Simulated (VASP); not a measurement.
# Pt (Fm-3m) in VASP: settings compared

The runs below take Pt through relaxation of cell and atoms, single point, with PBE, LDA.

Everything below comes from runs of VASP 6.6.1. Logs are shortened: lines on timing, memory, paths and dates and some standing lists are left out, and cuts for length are marked.

## (1) The cell of the first run

The structure is cubic, space group Fm-3m (No. 225). Conventional cell: a = 3.923 Å, b = 3.923 Å, c = 3.923 Å, α = 90.00°, β = 90.00°, γ = 90.00°. Within 3.7 Å of Pt (site symmetry m-3m) lie 12 Pt at 2.77 Å.

## (2) Relaxation of cell and atoms, PBE

INCAR

```
SYSTEM = Pt
  PREC = Accurate
  ENCUT = 500
  EDIFF = 1E-7
  ISMEAR = -1
  SIGMA = 0.05
  LREAL = .False.
  LASPH = .True.
  NELM = 120
  ALGO = Normal
  ISIF = 3
  LWAVE = .False.
  LCHARG = .False.
  GGA = PE
  IBRION = 2
  NSW = 80
  EDIFFG = -0.01
  GGA_COMPAT = .False.
  NELMIN = 4
```

KPOINTS

```
Automatic mesh
0
Gamma
  17 17 17
  0 0 0
```

POSCAR

```
Pt
1.0
    0.0000000000      1.9615500000      1.9615500000
    1.9615500000      0.0000000000      1.9615500000
    1.9615500000      1.9615500000      0.0000000000
Pt
1
Direct
    0.0000000000      0.0000000000      0.0000000000
```

Potentials or basis: VASP PAW PBE potentials, release 64 (Pt).

Launch:

```sh
$ cat potpaw_PBE.64/Pt/POTCAR > POTCAR
$ mpirun -np 1 vasp_std > vasp.out
```

OUTCAR:

```text
SYSTEM = Pt
   PREC = Accurate
   ENCUT = 500
   EDIFF = 1E-7
   ISMEAR = -1
   LREAL = .False.
   LASPH = .True.
   NELM = 120
   ISIF = 3
   GGA = PE
   IBRION = 2
   NSW = 80
   EDIFFG = -0.01
   NELMIN = 4

 ion  position               nearest neighbor table
   1  0.000  0.000  0.000-

  LATTYP: Found a face centered cubic cell.
 ALAT       =     3.9231000000

  Lattice vectors:

 A1 = (   0.0000000000,   1.9615500000,   1.9615500000)
 A2 = (   1.9615500000,   0.0000000000,   1.9615500000)
 A3 = (   1.9615500000,   1.9615500000,   0.0000000000)

Analysis of symmetry for initial positions (statically):
=====================================================================
 Subroutine PRICEL returns:
 Original cell was already a primitive cell.

 Routine SETGRP: Setting up the symmetry group for a
 face centered cubic supercell.

 Subroutine GETGRP returns: Found 48 space group operations
 (whereof 48 operations were pure point group operations)
 out of a pool of 48 trial point group operations.

The static configuration has the point symmetry O_h .

Analysis of symmetry for dynamics (positions and initial velocities):
=====================================================================
 Subroutine PRICEL returns:
 Original cell was already a primitive cell.

 Routine SETGRP: Setting up the symmetry group for a
 face centered cubic supercell.

 Subroutine GETGRP returns: Found 48 space group operations
 (whereof 48 operations were pure point group operations)
 out of a pool of 48 trial point group operations.

The dynamic configuration has the point symmetry O_h .

 Subroutine INISYM returns: Found 48 space group operations
 (whereof 48 operations are pure point group operations),
 and found     1 'primitive' translations

----------------------------------------------------------------------------------------

                                     Primitive cell

  volume of cell :      15.0948

  direct lattice vectors                    reciprocal lattice vectors
     0.000000000  1.961550000  1.961550000    -0.254900461  0.254900461  0.254900461
     1.961550000  0.000000000  1.961550000     0.254900461 -0.254900461  0.254900461
     1.961550000  1.961550000  0.000000000     0.254900461  0.254900461 -0.254900461

  length of vectors
     2.774050613  2.774050613  2.774050613     0.441500550  0.441500550  0.441500550

  position of ions in fractional coordinates (direct lattice)
     0.000000000  0.000000000  0.000000000

  ion indices of the primitive-cell ions
   primitive index   ion index
                 1           1

----------------------------------------------------------------------------------------

 KPOINTS: Automatic mesh

Automatic generation of k-mesh.
 Grid dimensions read from file:
 generate k-points for:   17   17   17

 Generating k-lattice:

  Cartesian coordinates                     Fractional coordinates (reciprocal lattice)
    -0.014994145  0.014994145  0.014994145     0.058823529  0.000000000  0.000000000
     0.014994145 -0.014994145  0.014994145     0.000000000  0.058823529  0.000000000
     0.014994145  0.014994145 -0.014994145     0.000000000  0.000000000  0.058823529

  Length of vectors
     0.025970621  0.025970621  0.025970621

  Shift w.r.t. Gamma in fractional coordinates (k-lattice)
     0.000000000  0.000000000  0.000000000

 Subroutine IBZKPT returns following result:
 ===========================================

 Found    165 irreducible k-points:

 Following reciprocal coordinates:
            Coordinates               Weight
  0.000000  0.000000  0.000000      1.000000
  0.058824  0.000000  0.000000      8.000000
  0.117647  0.000000  0.000000      8.000000
  0.176471  0.000000  0.000000      8.000000
  0.235294  0.000000  0.000000      8.000000
  0.294118  0.000000  0.000000      8.000000
[... 16 lines left out ...]
 -0.176471  0.058824  0.000000     24.000000
 -0.117647  0.058824  0.000000     24.000000
 [... further k-points ...]
   k-points           NKPTS =    165   k-points in BZ     NKDIM =    165   number of bands    NBANDS=      9
   number of dos      NEDOS =    301   number of ions     NIONS =      1
   total plane-waves  NPLWV =   8000
   dimension x,y,z NGX =    20 NGY =   20 NGZ =   20
   dimension x,y,z NGXF=    40 NGYF=   40 NGZF=   40
   ions per type =               1
   NGX,Y,Z   is equivalent  to a cutoff of  11.99, 11.99, 11.99 a.u.
   NGXF,Y,Z  is equivalent  to a cutoff of  23.97, 23.97, 23.97 a.u.
 SYSTEM =  Pt
   PREC   = accura    normal or accurate (medium, high low for compatibility)
   ISTART =      0    job   : 0-new  1-cont  2-samecut
   ICHARG =      2    charge: 1-file 2-atom 10-const
   ISPIN  =      1    spin polarized calculation?
   LNONCOLLINEAR =      F non collinear calculations
   LSORBIT =      F    spin-orbit coupling
   LASPH  =      T    aspherical Exc in radial PAW
   ENCUT  =  500.0 eV  36.75 Ry    6.06 a.u.   5.06  5.06  5.06*2*pi/ulx,y,z
   NELM   =    120;   NELMIN=  4; NELMDL= -5     # of ELM steps
   EDIFF  = 0.1E-06   stopping-criterion for ELM
   LREAL  =      F    real-space projection
   EDIFFG = -.1E-01   stopping-criterion for IOM
   NSW    =     80    number of steps for IOM
   IBRION =      2    ionic relax: 0-MD 1-quasi-New 2-CG
   NFREE  =      1    steps in history (QN), initial steepest desc. (CG)
   ISIF   =      3    stress and relaxation
   ISYM   =      2    0-nonsym 1-usesym 2-fastsym
   POTIM  = 0.5000    time-step for ionic-motion
   TEBEG  =    0.0;   TEEND  =   0.0 temperature during run
   PSTRESS=    0.0 pullay stress
   NELECT =      10.0000    total number of electrons
   NUPDOWN=      -1.0000    fix difference up-down
   EMIN   =  10.00;   EMAX   =-10.00  energy-range for DOS
   EFERMI =   0.00;   METHOD = LEGACY
   ISMEAR =    -1;   SIGMA  =   0.05  broadening in eV -4-tet -1-fermi 0-gaus
   EFERMI_NEDOS =   21; number of points for ismear=-14 and -15
   IALGO  =     38    algorithm
   IMIX   =      4    mixing-type and parameters
     AMIX     =   0.40;   BMIX     =  1.00
     AMIX_MAG =   1.60;   BMIX_MAG =  1.00
  volume/ion in A,a.u.               =      15.09       101.86
  Fermi-wavevector in a.u.,A,eV,Ry     =   1.427136  2.696897 27.711231  2.036718
  Thomas-Fermi vector in A             =   2.547338
   LORBIT       =      0    0 simple, 1 ext, 2 COOP (PROOUT), +10 PAW based schemes
   GGA     = PE    functional components
   LHFCALC =     F    Hartree Fock is set to
   AEXX    =    0.0000 exact exchange contribution
   IVDW    =     0    specifies the selected vdW correction
   LEPSILON=     F    determine dielectric tensor
   LRPA    =     F    only Hartree local field effects (RPA)
 conjugate gradient relaxation of ions
 non-spin polarized calculation
  energy-cutoff  :      500.00
  volume of cell :       15.09
 maximum number of plane-waves:       392
   NGX = 11   NGY = 11   NGZ = 11

--------------------------------------- Ionic step        1  -------------------------------------------

 number of electron      10.0000001 magnetization

 Free energy of the ion-electron system (eV)
  ---------------------------------------------------
  ext. energy  EPLUGINS =         0.00000000
  ---------------------------------------------------
  free energy    TOTEN  =        -6.09383320 eV

  energy without entropy =       -6.07893596  energy(sigma->0) =       -6.08638458

------------------------ aborting loop because EDIFF is reached ----------------------------------------

  FORCE on cell =-STRESS in cart. coord.  units (eV):
  Direction    XX          YY          ZZ          XY          YZ          ZX
  --------------------------------------------------------------------------------------
  -------------------------------------------------------------------------------------
  Total        0.8735987      0.8735987      0.8735987      0.0000000      0.0000000      0.0000000
  in kB       92.7244841     92.7244841     92.7244841      0.0000000      0.0000000      0.0000000
  external PRESSURE =      92.7244841 kB  Pullay stress =       0.0000000 kB
[... 20 lines left out ...]
  energy  without entropy=       -6.0789359648  energy(sigma->0) =       -6.08638458

--------------------------------------- Ionic step        2  -------------------------------------------

 number of electron      10.0000001 magnetization

 E-fermi :   9.0107     XC(G=0): -12.7506

 val. band max:        9.0106043344   @ k =   0.4118   0.2941   0.0000
 cond. band min:       9.0123518154   @ k =  -0.4706   0.2353   0.0588
 fundamental gap:      0.0017474810
 Fermi energy:         9.0106650825

 k-point     1 :       0.0000    0.0000    0.0000
  band No.  band energies     occupation
      1       0.1365      2.00000
      2       5.9337      2.00000
      3       5.9337      2.00000
      4       5.9337      2.00000
      5       7.6852      2.00000
      6       7.6852      2.00000
      7      23.9210      0.00000
      8      28.1923      0.00000
      9      28.1923      0.00000
[... 343 lines left out ...]
  energy  without entropy=       -6.0926510634  energy(sigma->0) =       -6.10049036

--------------------------------------- Ionic step        4  -------------------------------------------

 number of electron      10.0000002 magnetization

 Free energy of the ion-electron system (eV)
  ---------------------------------------------------
  ext. energy  EPLUGINS =         0.00000000
  ---------------------------------------------------
  free energy    TOTEN  =        -6.10834796 eV

  energy without entropy =       -6.09269525  energy(sigma->0) =       -6.10052160

 E-fermi :  10.5981     XC(G=0): -13.2808

 val. band max:       10.5946395727   @ k =  -0.4706   0.0588   0.0000
 cond. band min:      10.5999748036   @ k =  -0.4706   0.1176   0.0000
 fundamental gap:      0.0053352309
 Fermi energy:        10.5981225005

 k-point     1 :       0.0000    0.0000    0.0000
  band No.  band energies     occupation
      1       0.7762      2.00000
      2       7.0275      2.00000
      3       7.0275      2.00000
      4       7.0275      2.00000
      5       9.0620      2.00000
      6       9.0620      2.00000
      7      25.3353      0.00000
      8      30.1051      0.00000
      9      30.1051      0.00000
[... 304 lines left out ...]
  FREE ENERGIE OF THE ION-ELECTRON SYSTEM (eV)
  ---------------------------------------------------
  free  energy   TOTEN  =        -6.1083479586 eV

  energy  without entropy=       -6.0926952479  energy(sigma->0) =       -6.10052160

 reached required accuracy - stopping structural energy minimisation
```

It took 34 s on 1 thread of Intel Xeon 8481C, shared host; peak memory 0.15 GiB.

What came out:

* Free energy: -6.1083 eV
* Relaxed volume: 15.62 Å³/atom
* Relaxed cell: a = 2.806 Å, b = 2.806 Å, c = 2.806 Å, α = 60.00°, β = 60.00°, γ = 60.00°
* Space group after relaxing (to 0.1 Å): Fm-3m (No. 225)
* Energy gained by relaxing: 14.5 meV/atom
* Ionic steps: 4
* Pressure after relaxing: 0.0 GPa
* Band gap on the k mesh: zero (bands 5 and 6 overlap by 2.05 eV)

The path:
```csv
step,energy change (eV),largest force (eV/Å),pressure (GPa),volume (Å³)
1,0.0000,0.0000,9.27,15.09
2,0.0735,0.0000,-17.40,17.08
3,-0.0145,0.0000,-0.29,15.64
4,-0.0145,0.0000,-0.02,15.62
```

Final structure:
```xyz
1
Lattice="0.0000 1.9840 1.9840 1.9840 0.0000 1.9840 1.9840 1.9840 0.0000" Properties=species:S:1:pos:R:3 pbc="T T T"
Pt    0.0000    0.0000    0.0000
```

Caveat: spin-orbit coupling is left out, which moves the levels of the heavy elements. PBE usually gives volumes a little too large and moduli too small.

## (3) Single point, LDA

This run uses another cell than the first one, of 14.76 Å³/atom.

INCAR

```
SYSTEM = Pt
  ALGO = Normal
  EDIFF = 1E-6
  ENCUT = 500
  GGA_COMPAT = .False.
  ISIF = 2
  ISMEAR = -1
  LASPH = .True.
  LCHARG = .False.
  LREAL = .False.
  LWAVE = .False.
  NBANDS = 11
  NELM = 120
  PREC = Accurate
  SIGMA = 0.05
```

KPOINTS

```
k-points
0
Gamma
  17 17 17
  0 0 0
```

POSCAR

```
Pt
1.0
    0.0000000000      1.9467733532      1.9467733532
    1.9467733532      0.0000000000      1.9467733532
    1.9467733532      1.9467733532      0.0000000000
Pt
1
Direct
    0.0000000000      0.0000000000      0.0000000000
```

Potentials or basis: VASP PAW LDA potentials, release 64 (Pt).

Launch:

```sh
$ cat potpaw_LDA.64/Pt/POTCAR > POTCAR
$ mpirun -np 1 vasp_std > vasp.out
```

Wall time 16 s (1 thread of Intel Xeon 8481C, shared host); peak memory 0.14 GiB.

The run converged. Its results:

* Free energy: -7.5155 eV
* Pressure: 0.8 GPa
* Band gap on the k mesh: zero (bands 5 and 6 overlap by 2.26 eV)

Levels at points of the mesh, in eV from the Fermi level:
```
           k point  band 3  band 4  band 5  band 6  band 7  band 8
(0.00, 0.00, 0.00)   -3.95   -3.95   -1.68   -1.68   14.56   19.60
```

Caveat: spin-orbit coupling is left out, which moves the levels of the heavy elements.

## (4) Single point, PBE

This run uses another cell than the first one, of 15.64 Å³/atom.

INCAR

```
SYSTEM = Pt
PREC = Accurate ; ENCUT = 500
EDIFF = 1E-6 ; ISMEAR = -1
SIGMA = 0.05 ; LREAL = .FALSE.
LASPH = .TRUE. ; NELM = 120
ALGO = Normal ; ISIF = 2
LWAVE = .FALSE. ; LCHARG = .TRUE.
GGA = PE ; LELF = .TRUE.
LVHAR = .TRUE. ; NBANDS = 11
GGA_COMPAT = .FALSE.
```

KPOINTS

```
regular mesh
0
G
  17 17 17
  0 0 0
```

POSCAR

```
Pt
1.0
    0.0000000000      1.9850766802      1.9850766802
    1.9850766802      0.0000000000      1.9850766802
    1.9850766802      1.9850766802      0.0000000000
Pt
1
Direct
    0.0000000000      0.0000000000      0.0000000000
```

Potentials or basis: VASP PAW PBE potentials, release 64 (Pt).

Launch:

```sh
$ cat potpaw_PBE.64/Pt/POTCAR > POTCAR
$ mpirun -np 1 vasp_std > vasp.out
```

Run time: 15 s. Hardware: 1 thread of Intel Xeon 8481C, shared host; peak memory 0.15 GiB.

Results (log left out):

- Free energy: -6.1088 eV
- Pressure: -0.5 GPa
- Band gap on the k mesh: zero (bands 5 and 6 overlap by 2.05 eV)

Levels at points of the mesh, in eV from the Fermi level:
| k point | band 1 | band 2 | band 3 | band 4 | band 5 | band 6 | band 7 | band 8 | band 9 | band 10 |
| --- | --- | --- | --- | --- | --- | --- | --- | --- | --- | --- |
| (0.00, 0.00, 0.00) | -9.80 | -3.56 | -3.56 | -3.56 | -1.53 | -1.53 | 14.74 | 19.50 | 19.50 | 19.50 |

Caveat: spin-orbit coupling is left out, which moves the levels of the heavy elements.

## (5) Summary

```tsv
task	level	potentials or basis	cell	gap on the mesh (eV)	pressure (GPa)
relaxation of cell and atoms	PBE	VASP PAW PBE potentials, release 64 (Pt)	relaxed from a = 2.774 Å, angles 60.0°, 1 atom	none	0.0
single point	LDA	VASP PAW LDA potentials, release 64 (Pt)	a = 2.753 Å, angles 60.0°, 1 atom	none	0.8
single point	PBE	VASP PAW PBE potentials, release 64 (Pt)	a = 2.807 Å, angles 60.0°, 1 atom	none	-0.5
```

Alike in all rows: no spin polarisation; k mesh 17 × 17 × 17; cutoff (eV) 500; smearing fermi-dirac 0.05 eV.

Caveats: spin-orbit coupling is left out, which moves the levels of the heavy elements.

Total energies depend on the potentials used, so only differences within one code and one set of settings carry meaning.
